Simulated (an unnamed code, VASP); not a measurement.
## Two plane-wave programs on TiW2N3

```
Ti W N
1.0
     4.96618    0.00000    0.00000
    -2.48309    4.30084    0.00000
     0.00000    0.00000    2.82293
Ti W N
1 2 3
Direct
  0.00000 0.00000 0.50000
  0.66667 0.33333 0.50000
  0.33333 0.66667 0.50000
  0.66747 0.00000 0.00000
  0.33253 0.33253 0.00000
  0.00000 0.66747 0.00000
```

Alike in both runs: task relaxation of cell and atoms; functional PBE; k mesh 12 × 12 × 14; occupations gaussian, width 0.1 eV; no spin polarisation.

|  | VASP | unnamed code |
| --- | --- | --- |
| version | VASP 6.6.1 | unnamed code |
| potentials or method | VASP PAW PBE potentials, release 64 (Ti_sv, W_sv, N), cutoff 600 eV | scalar-relativistic, plane waves, PAW |
| valence electrons in the cell | 55 | 55 |

|  | VASP | unnamed code | unnamed code less VASP |
| --- | --- | --- | --- |
| gap on the k mesh at the Fermi level, each at its own relaxed structure (eV) | none | none | - |
| relaxed volume (Å³/atom) | 10.08 | 10.05 | -0.029 |
| relaxed length of the cell vector where the two differ most in proportion (Å) | 2.818 | 2.814 | -0.0035 |

A gap of «none» marks a metal or a gap that the smearing closes.

Neither program's run includes spin-orbit coupling.

Run times:

- unnamed code: 189 s of wall time on 1 thread of an Arm Neoverse V2, started by `dft run input.yaml --threads 1 --pin off --max-ram 2560MiB --backend cpu --events-out ev --progress --plain --runs-dir out`.

Each time is that of a single run on a shared host, so it is rough. The unnamed code's time covers its whole relaxation, of 6 steps. The unnamed code was a development build. These times show the scale of the cost.
